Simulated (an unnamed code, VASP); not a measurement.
**Sc2GaS: VASP beside the unnamed code**

```
Sc Ga S
1.0
     3.79925    0.00000    0.00000
     0.00000    3.79925    0.00000
     0.00000    0.00000    7.11824
Sc Ga S
2 1 1
Direct
  0.50000 0.00000 0.22926
  0.00000 0.50000 0.77074
  0.00000 0.00000 0.50000
  0.50000 0.50000 0.00000
```

Change from the starting cell: species swapped into the ZnCdS2 type (P-4m2, No. 115).

Alike in both runs: functional PBE; k mesh 4 × 4 × 4; occupations gaussian, width 0.1 eV; no spin polarisation.

The unnamed code relaxed the structure, and its values are those at the end. VASP's run is a single point on that final structure, the one shown.

|  | VASP | unnamed code |
| --- | --- | --- |
| version | VASP 6.6.1 | unnamed code |
| potentials or method | VASP PAW PBE potentials, release 64 (Sc_sv, Ga_d, S) | scalar-relativistic, plane waves, PAW |
| plane-wave cutoff (eV) | 520 | 420 |
| valence electrons in the cell | 41 | 41 |

The unnamed code gave:

- gap on the k mesh at the Fermi level (eV): none
- pressure (GPa): 0.0
- rms of the force components (eV/Å): 0.007

Task: Which values does VASP return?

Result: gap on the k mesh at the Fermi level (eV): none; pressure (GPa): 0.2; rms of the force components (eV/Å): 0.012.

A gap of «none» marks a metal or a gap that the smearing closes.

The k mesh is coarse, so the values compare programs but aren't converged.

Time and hardware:

- unnamed code: 53 s of wall time on 1 thread of an AMD EPYC 7R43 (Zen 3), started by `dft run input.yaml --threads 1 --pin off --max-ram 2560MiB --backend cpu --events-out ev --progress --plain --runs-dir out`.

Each time is that of a single run on a host shared with other jobs, which can slow it. The unnamed code's time covers its whole relaxation, of 12 steps. The unnamed code was a development build.
